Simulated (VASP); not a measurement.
A run of VASP 6.6.1:

File INCAR:

```
  PREC = Accurate
  ENCUT = 600
  EDIFF = 1E-6
  ISMEAR = -1
  SIGMA = 0.1
  LREAL = F
  LASPH = T
  NELM = 120
  ALGO = Normal
  ISIF = 2
  LWAVE = F
  LCHARG = F
  GGA = PE
  NBANDS = 52
  GGA_COMPAT = F
```

KPOINTS

```
Automatic mesh
0
Gamma
  4 4 4
```

POSCAR

```
KTiPt2F6
1.0
    0.0000000000      4.0134630000      4.0134630000
    4.0134630000      0.0000000000      4.0134630000
    4.0134630000      4.0134630000      0.0000000000
F Ti Pt K
6 1 2 1
Direct
    0.7807000000      0.2193000000      0.2193000000
    0.2193000000      0.7807000000      0.2193000000
    0.2193000000      0.7807000000      0.7807000000
    0.7807000000      0.2193000000      0.7807000000
    0.2193000000      0.2193000000      0.7807000000
    0.7807000000      0.7807000000      0.2193000000
    0.0000000000      0.0000000000      0.0000000000
    0.2500000000      0.2500000000      0.2500000000
    0.7500000000      0.7500000000      0.7500000000
    0.5000000000      0.5000000000      0.5000000000
```

Potentials or basis: VASP PAW PBE potentials, release 64 (F, Ti_sv, Pt, K_sv).

Command:

```sh
$ cat potpaw_PBE.64/F/POTCAR potpaw_PBE.64/Ti_sv/POTCAR potpaw_PBE.64/Pt/POTCAR potpaw_PBE.64/K_sv/POTCAR > POTCAR
$ mpirun -np 1 vasp_std > vasp.out
```

Hardware: 1 thread of Intel Xeon 8481C (shared host).

Question: Estimate the wall time of this run.

Answer: It took 2 min on 1 thread of Intel Xeon 8481C, on a shared host, peak memory 0.36 GiB. Counts: scf iterations 14, k points 8.
